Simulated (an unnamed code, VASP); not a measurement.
**One calculation of ZnSe, two programs**

```xyz
4
Lattice="3.8548 0.0000 0.0000 0.0000 3.8548 0.0000 0.0000 0.0000 5.0875" Properties=species:S:1:pos:R:3 pbc="T T T"
Zn    0.0000    0.0000    0.0000
Zn    1.9274    1.9274    0.0000
Se    0.0000    1.9274    1.6144
Se    1.9274    0.0000    3.4731
```

Alike in both runs: task single point; functional LDA; k mesh 8 × 8 × 6; occupations gaussian, width 0.05 eV; no spin polarisation.

|  | VASP | unnamed code |
| --- | --- | --- |
| version | VASP 6.6.1 | unnamed code |
| potentials or method | VASP PAW LDA potentials, release 64 (Zn, Se) | scalar-relativistic, plane waves, PAW |
| plane-wave cutoff (eV) | 520 | 520 |
| valence electrons in the cell | 36 | 56 |

The unnamed code gave:

```
gap on the k mesh at the Fermi level (eV)                     : 0.94
least direct gap on the mesh (eV)                             : 0.94
pressure (GPa)                                                : 0.5
traceless stress, the component that is largest in VASP (GPa) : -3.86
rms of the force components (eV/Å)                            : 0.508
```

Task: Which values does VASP return?

Result: gap on the k mesh at the Fermi level (eV): 0.97; least direct gap on the mesh (eV): 0.97; pressure (GPa): 1.0; traceless stress, the component that is largest in VASP (GPa): -3.86; rms of the force components (eV/Å): 0.485.

LDA's correlation is that of Perdew and Zunger in VASP and of Perdew and Wang (1992) in the unnamed code. Atom by atom the forces differ by 0.023 eV/Å (rms over components). VASP's potentials hold 36 valence electrons a cell and the unnamed code's 56, so a difference there can come from the potentials and not from the codes.

Run times:

- unnamed code: 13 s of wall time on 1 thread of an Intel Xeon Platinum 8259CL (Skylake/Cascade Lake), started by `dft run input.yaml --threads 1 --pin off --max-ram 2048MiB --backend cpu --events-out ev --progress --plain --runs-dir out`.

Each run was timed once on a host shared with other jobs, which can slow it. A time includes anything else that the run computed. The unnamed code was a development build. These times show the scale of the cost.
